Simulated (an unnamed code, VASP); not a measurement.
# Two plane-wave programs on Ge

```
Ge
1.0
     3.99986    0.00000    0.00000
    -1.99993    3.46398    0.00000
     0.00000    0.00000    6.53545
Ge
4
Direct
  0.33333 0.66667 0.99931
  0.66667 0.33333 0.49931
  0.33333 0.66667 0.37469
  0.66667 0.33333 0.87469
```

Change from the starting cell: strained cell.

Alike in both runs: functional r2SCAN; k mesh 9 × 9 × 6; occupations gaussian, width 0.01 eV; no spin polarisation.

The unnamed code relaxed the structure, and its values are those at the end. VASP's run is a single point on that final structure, the one shown.

|  | VASP | unnamed code |
| --- | --- | --- |
| version | VASP 6.6.1 | unnamed code |
| potentials or method | VASP PAW PBE potentials, release 64 (Ge_d) | scalar-relativistic, plane waves, PAW |
| plane-wave cutoff (eV) | 550 | 500 |
| valence electrons in the cell | 56 | 56 |

|  | VASP | unnamed code | unnamed code less VASP |
| --- | --- | --- | --- |
| gap on the k mesh at the Fermi level (eV) | none | none | - |
| pressure (GPa) | 0.7 | 0.6 | -0.06 |

VASP's potentials were made for PBE, not for r2SCAN. A gap of «none» marks a metal or a gap that the smearing closes. With one functional, cell and mesh, what is left measures potentials, basis and numerics. The unnamed code's warnings: stress scf threshold loose.

Time and hardware:

|  | unnamed code | VASP |
| --- | --- | --- |
| wall time | 14 s | not given |
| run on | 4 threads | 1 core |
| processor | Intel Xeon Platinum 8259CL (Skylake/Cascade Lake) | virtual AMD Turin |
| launch command | `dft run input.yaml --threads 4 --pin off --max-ram 10240MiB --backend cpu --events-out ev --progress --plain --runs-dir out` | `mpirun -np 1 vasp_std > vasp.out` |

Each time is that of a single run on a host shared with other jobs, which can slow it. The unnamed code's time covers its whole relaxation, of 3 steps. The unnamed code was a development build.
